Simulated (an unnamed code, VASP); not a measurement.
V: VASP beside the unnamed code

INCAR

```
AGGAC = 1.0
AGGAX = 1.0
ALDAC = 0.0
ALDAX = 1.0
ALGO = Normal
EDIFF = 1E-6
ENCUT = 520
GGA = B5
ISIF = 2
ISMEAR = -1
LASPH = True
LCHARG = False
LREAL = False
LWAVE = False
NBANDS = 34
NELM = 60
PREC = Accurate
SIGMA = 0.1
```

File KPOINTS:

```
k-points
0
Gamma
  15 15 4
```

Contents of POSCAR:

```
V
1.0
    2.7320096714      0.0000000000      0.0000000000
   -1.3660048357      2.3659897788      0.0000000000
    0.0000000000      0.0000000000      9.8966687554
V
4
Direct
    0.0000000000      1.0000000000      0.0000000000
    0.0000000000      1.0000000000      0.5000000000
    0.3333333333      0.6666666667      0.2500000000
    0.6666666667      0.3333333333      0.7500000000
```

Input for the unnamed code:

```yaml
crystal:
  lattice:
    - [2.7320096714, 0.0, 0.0]
    - [-1.3660048357, 2.3659897788, 0.0]
    - [0.0, 0.0, 9.8966687554]
  atoms:
    - { symbol: V, position: [0.0, 1.0, 0.0] }
    - { symbol: V, position: [0.0, 1.0, 0.5] }
    - { symbol: V, position: [0.3333333333, 0.6666666667, 0.25] }
    - { symbol: V, position: [0.6666666667, 0.3333333333, 0.75] }
hamiltonian:
  xc: blyp
  pseudopotentials:
    kind: paw
    paw:
      V: "pseudopotentials/V.paw"
basis:
  ecutwfc: 420
  fft_grid_basis: typed
kpoints:
  mp_grid: { grid: [15, 15, 4], shift: [0, 0, 0] }
magnetization:
  spin_polarized: false
scf:
  occupations: { method: fermi_dirac, width: 0.1 }
  lower_state_search: "off"
output:
  stress: true
```

Alike in both runs: task single point; functional BLYP; k mesh 15 × 15 × 4; occupations fermi-dirac, width 0.1 eV; no spin polarisation.

|  | VASP | unnamed code |
| --- | --- | --- |
| version | VASP 6.6.1 | unnamed code |
| potentials or method | VASP PAW PBE potentials, release 64 (V_sv) | plane waves (420 eV) with PAW, scalar-relativistic |
| plane-wave cutoff (eV) | 520 | 420 |
| valence electrons in the cell | 52 | 52 |

|  | VASP | unnamed code | unnamed code less VASP |
| --- | --- | --- | --- |
| pressure (GPa) | -14.1 | -14.3 | -0.18 |
| traceless stress, the component that is largest in VASP (GPa) | 0.46 | 0.44 | -0.024 |

VASP's potentials were made for PBE, not for BLYP.

Run times:

|  | VASP | unnamed code |
| --- | --- | --- |
| wall time | not given | 6.1 s |
| run on | 1 core | 2 threads |
| processor | Intel Xeon Platinum 8488C (Sapphire Rapids) | Intel Xeon Platinum 8259CL (Skylake/Cascade Lake) |
| launch command | `mpirun -np 1 vasp_std > vasp.out` | not recorded |

Each run was timed once on a shared host, so it is rough. A run may also have computed things that aren't shown. The unnamed code was a development build. These times show the scale of the cost.
